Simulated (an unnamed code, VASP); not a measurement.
# KV2I3O13: VASP beside the unnamed code

```
K V I O
1.0
    -7.06800    5.10050    4.03190
     7.06800   -5.10050    4.03190
     7.06800    5.10050   -4.03190
K V I O
2 4 6 26
Direct
  0.35608 0.71469 0.14139
  0.57330 0.21469 0.85861
  0.99577 0.38711 0.35213
  0.03498 0.64364 0.64787
  0.99577 0.14364 0.10866
  0.03498 0.88711 0.89134
  0.98163 0.01018 0.47145
  0.53873 0.51018 0.52855
  0.49620 0.75523 0.75633
  0.99890 0.73987 0.24367
  0.49620 0.23987 0.24097
  0.99890 0.25523 0.75903
  0.96204 0.19444 0.46811
  0.72632 0.49393 0.53189
  0.96204 0.99393 0.26760
  0.72632 0.69444 0.73240
  0.70489 0.80326 0.40164
  0.40162 0.30326 0.59836
  0.33892 0.58336 0.55629
  0.02707 0.78263 0.44371
  0.33892 0.28263 0.25556
  0.02707 0.08336 0.74444
  0.33150 0.81746 0.71182
  0.10564 0.61967 0.28818
  0.33150 0.11967 0.01404
  0.10564 0.31746 0.98596
  0.40726 0.59559 0.87610
  0.71949 0.53116 0.12390
  0.40726 0.03116 0.31168
  0.71949 0.09559 0.68832
  0.75092 0.24487 0.20554
  0.03933 0.54539 0.79446
  0.75092 0.04539 0.00606
  0.03933 0.74487 0.99394
  0.10411 0.34191 0.26220
  0.07971 0.84191 0.73780
  0.96930 0.46930 0.50000
  0.96930 0.96930 0.00000
```

Alike in both runs: task electric field gradients; functional r2SCAN; k mesh 4 × 4 × 4; occupations fermi-dirac, width 0.02 eV; no spin polarisation.

|  | VASP | unnamed code |
| --- | --- | --- |
| version | VASP 6.6.1 | unnamed code |
| potentials or method | VASP PAW PBE potentials, release 64 (K_sv, V_sv, I, O) | plane-wave PAW, scalar-relativistic |
| plane-wave cutoff (eV) | 520 | 500 |
| valence electrons in the cell | 268 | 328 |

|  | VASP | unnamed code | unnamed code less VASP |
| --- | --- | --- | --- |
| gap on the k mesh at the Fermi level (eV) | 1.71 | 1.70 | -0.009 |
| pressure (GPa) | -4.2 | -4.2 | -0.02 |
| traceless stress, the component that is largest in VASP (GPa) | -2.37 | -2.12 | +0.251 |
| rms of the force components (eV/Å) | 0.331 | 0.344 | +0.0127 |
| size of Vzz on the site where it differs most (V/Å²) | 552.3 | 559.6 | +7.28 |

VASP's potentials were made for PBE, not for r2SCAN. Atom by atom the forces differ by 0.151 eV/Å (rms over components). With one functional, cell and mesh, what is left measures potentials, basis and numerics. VASP's potentials hold 268 valence electrons a cell and the unnamed code's 328, so a difference there can come from the potentials and not from the codes.

Spin-orbit coupling is off throughout.

Time and hardware:

|  | VASP | unnamed code |
| --- | --- | --- |
| wall time | not given | 228 s |
| run on | 1 MPI rank | 4 threads |
| processor | AMD EPYC 7R13 (Zen 3) | Arm Neoverse V1 |
| GPUs | 1 NVIDIA H100 GPU | none |
| launch command | `mpirun -np 1 vasp_std > vasp.out` | `dft run input.yaml --threads 4 --pin off --max-ram 8192MiB --backend cpu --events-out ev --progress --plain --runs-dir out` |

Each run was timed once on a shared host, so it is rough. A run may also have computed things that aren't shown. The unnamed code was a development build.
